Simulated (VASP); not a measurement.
# TaN (P-6m2) in VASP: vibrations by perturbation theory with PBE

Aim: the vibrations by perturbation theory of TaN with PBE.

Program: VASP 6.6.1. These are calculated values, not measurements. Logs are shortened: lines on timing, memory, paths and dates and some standing lists are left out, and cuts for length are marked.

## Step 1: The cell of the first run

The structure is hexagonal, space group P-6m2 (No. 187). Conventional cell: a = 2.851 Å, b = 2.851 Å, c = 2.817 Å, α = 90.00°, β = 90.00°, γ = 120.00°. Within 2.9 Å of Ta (site symmetry -6m2) lie 6 N at 2.17 Å and 8 Ta at 2.82 to 2.85 Å. Within 2.9 Å of N (site symmetry -6m2) lie 6 Ta at 2.17 Å and 8 N at 2.82 to 2.85 Å.

## Step 2: Vibrations by perturbation theory, PBE

INCAR reads:

```
ALGO     = Normal         # electronic algorithm
EDIFF    = 1E-8           # SCF threshold, eV
ENCUT    = 520            # plane-wave cutoff, eV
GGA      = PE             # functional
IBRION   = 8              # ionic algorithm
ISIF     = 2              # what is computed and relaxed
ISMEAR   = -1             # smearing method
LASPH    = True           # aspherical terms in the spheres
LCHARG   = True           # write CHGCAR
LREAL    = False          # projectors in reciprocal space
LWAVE    = False          # write WAVECAR
NELM     = 60             # most SCF steps
NSW      = 1              # ionic steps
PREC     = Accurate       # precision mode
SIGMA    = 0.15           # smearing width, eV
```

KPOINTS reads:

```
k-points
0
Gamma
  18 18 14
```

POSCAR reads:

```
TaN
1.0
    2.8513198606      0.0000000000      0.0000000000
   -1.4256599303      2.4693154336      0.0000000000
    0.0000000000      0.0000000000      2.8166876186
Ta N
1 1
Direct
    0.3333333333      0.6666666667      0.5000000000
    0.0000000000      0.0000000000      0.0000000000
```

Potentials or basis: VASP PAW PBE potentials, release 64 (Ta_pv, N).

The run is started by

```
$ cat potpaw_PBE.64/Ta_pv/POTCAR potpaw_PBE.64/N/POTCAR > POTCAR
$ mpirun -np 1 vasp_std > vasp.out
```

OUTCAR:

```text
EDIFF = 1E-8
   ENCUT = 520
   GGA = PE
   IBRION = 8
   ISIF = 2
   ISMEAR = -1
   LASPH = True
   LREAL = False
   NELM = 60
   NSW = 1
   PREC = Accurate

 ion  position               nearest neighbor table
   1  0.333  0.667  0.500-   2 2.17   2 2.17   2 2.17   2 2.17   2 2.17   2 2.17
   2  0.000  0.000  0.000-   1 2.17   1 2.17   1 2.17   1 2.17   1 2.17   1 2.17

  LATTYP: Found a hexagonal cell.
 ALAT       =     2.8513198606
 C/A-ratio  =     0.9878539611

  Lattice vectors:

 A1 = (   2.8513198606,   0.0000000000,   0.0000000000)
 A2 = (  -1.4256599303,   2.4693154336,   0.0000000000)
 A3 = (   0.0000000000,   0.0000000000,   2.8166876186)

Analysis of symmetry for initial positions (statically):
=====================================================================
 Subroutine PRICEL returns:
 Original cell was already a primitive cell.

 Routine SETGRP: Setting up the symmetry group for a
 hexagonal supercell.

 Subroutine GETGRP returns: Found 12 space group operations
 (whereof 12 operations were pure point group operations)
 out of a pool of 24 trial point group operations.

The static configuration has the point symmetry D_3h.

Analysis of symmetry for dynamics (positions and initial velocities):
=====================================================================
 Subroutine PRICEL returns:
 Original cell was already a primitive cell.

 Routine SETGRP: Setting up the symmetry group for a
 hexagonal supercell.

 Subroutine GETGRP returns: Found 12 space group operations
 (whereof 12 operations were pure point group operations)
 out of a pool of 24 trial point group operations.

The dynamic configuration has the point symmetry D_3h.

 Subroutine INISYM returns: Found 12 space group operations
 (whereof 12 operations are pure point group operations),
 and found     1 'primitive' translations

----------------------------------------------------------------------------------------

[... 520 lines left out ...]

 VOLUME and BASIS-vectors are now :
 -----------------------------------------------------------------------------
  energy-cutoff  :      520.00
  volume of cell :       19.83
      direct lattice vectors                 reciprocal lattice vectors
     2.851319861  0.000000000  0.000000000     0.350714774  0.202485269  0.000000000
    -1.425659930  2.469315434  0.000000000     0.000000000  0.404970538  0.000000000
     0.000000000  0.000000000  2.816687619     0.000000000  0.000000000  0.355026945

 POSITION                                       TOTAL-FORCE (eV/Angst)
 -----------------------------------------------------------------------------------
     -0.00000      1.64621      1.40834         0.000000      0.000000      0.000000
      0.00000      0.00000      0.00000        -0.000000      0.000000      0.000000
 -----------------------------------------------------------------------------------
    total drift:                                0.000000     -0.000000     -0.000000

  FREE ENERGIE OF THE ION-ELECTRON SYSTEM (eV)
  ---------------------------------------------------
  free  energy   TOTEN  =       -22.2062080166 eV

  energy  without entropy=      -22.1968765218  energy(sigma->0) =      -22.20154227

[... ionic steps 2 to 3 ...]

--------------------------------------- Ionic step        4  -------------------------------------------

------------------------ aborting loop because EDIFF is reached ----------------------------------------
[... 11 lines left out ...]
[... ionic steps 8 to 8 ...]

--------------------------------------- Ionic step        9  -------------------------------------------

 Free energy of the ion-electron system (eV)
  ---------------------------------------------------
  ---------------------------------------------------
  free energy    TOTEN  =        -0.23732006 eV

  energy without entropy =       -0.23732006

------------------------ aborting loop because EDIFF is reached ----------------------------------------

 INTERNAL STRAIN TENSOR  FOR ION    2  DIRECTION 3   (eV/Angst):
 -----------------------------------------------------------------------------
     0.00313  0.00000  0.00000
     0.00000  0.00313 -0.00000
     0.00000  0.00000  0.00913

 INTERNAL STRAIN TENSOR FOR ION    2 for displacements in x,y,z  (eV/Angst):
          X           Y           Z          XY          YZ          ZX
  --------------------------------------------------------------------------------
  x     0.00000     0.00000     0.00000    -5.64833     0.00000     0.00000
  y    -5.64833     5.64833     0.00000     0.00000     0.00000     0.00000
  z     0.00000     0.00000     0.00000     0.00000     0.00000     0.00000

 SECOND DERIVATIVES (NOT SYMMETRIZED)
 ------------------------------------
               1X          1Y          1Z          2X          2Y          2Z
  1X   -17.160299    0.000000    0.000000   17.160299    0.000000    0.000000
  1Y     0.000000  -17.160299    0.000000    0.000000   17.160299    0.000000
  1Z     0.000000    0.000000  -20.371108   -0.000000   -0.000000   20.371108
  2X    17.160321    0.000000    0.000000  -17.160321   -0.000000    0.000000
  2Y    -0.000000   17.160321    0.000000    0.000000  -17.160321    0.000000
  2Z     0.000000    0.000000   20.366182    0.000000    0.000000  -20.366182

 Eigenvectors and eigenvalues of the dynamical matrix
 ----------------------------------------------------

   1 f  =   19.571017 THz   122.968325 2PiTHz  652.818850 cm-1    80.939185 meV
             X         Y         Z           dx          dy          dz
     -0.000000  1.646210  1.408344     0.000000    0.000000   -0.268020
      0.000000  0.000000  0.000000     0.000000    0.000000    0.963413
[... 21 lines left out ...]
   6 f/i=    0.000611 THz     0.003840 2PiTHz    0.020384 cm-1     0.002527 meV
             X         Y         Z           dx          dy          dz
     -0.000000  1.646210  1.408344     0.000000    0.000000    0.963413
      0.000000  0.000000  0.000000     0.000000    0.000000    0.268020

--------------------------------------------------------------------------------------------------------

 ELASTIC MODULI CONTR FROM IONIC RELAXATION (kBar)
 Direction    XX          YY          ZZ          XY          YZ          ZX
 --------------------------------------------------------------------------------
 XX        -119.7372    119.7372      0.0000     -0.0000      0.0000      0.0000
 YY         119.7372   -119.7372      0.0000      0.0000      0.0000      0.0000
 ZZ           0.0000      0.0000      0.0000      0.0000      0.0000      0.0000
 XY          -0.0000      0.0000      0.0000   -119.7372      0.0000      0.0000
 YZ           0.0000      0.0000      0.0000      0.0000      0.0000      0.0000
 ZX           0.0000      0.0000      0.0000      0.0000      0.0000      0.0000
 --------------------------------------------------------------------------------
```

It took 23 min on 1 thread of Oxide Virtual Turin-like, shared host; peak memory 0.72 GiB.

What came out:

| Item | Value |
| --- | --- |
| Highest phonon frequency at Γ | 653 cm⁻¹ |

Phonon frequencies in cm⁻¹ (negative: imaginary):
| q point | frequencies |
| --- | --- |
| (0.000, 0.000, 0.000) | 0 0 0 599 599 653 |

Caveat: the cell stands under pressure or tension, which shifts response properties; spin-orbit coupling is left out, which moves the levels of the heavy elements.
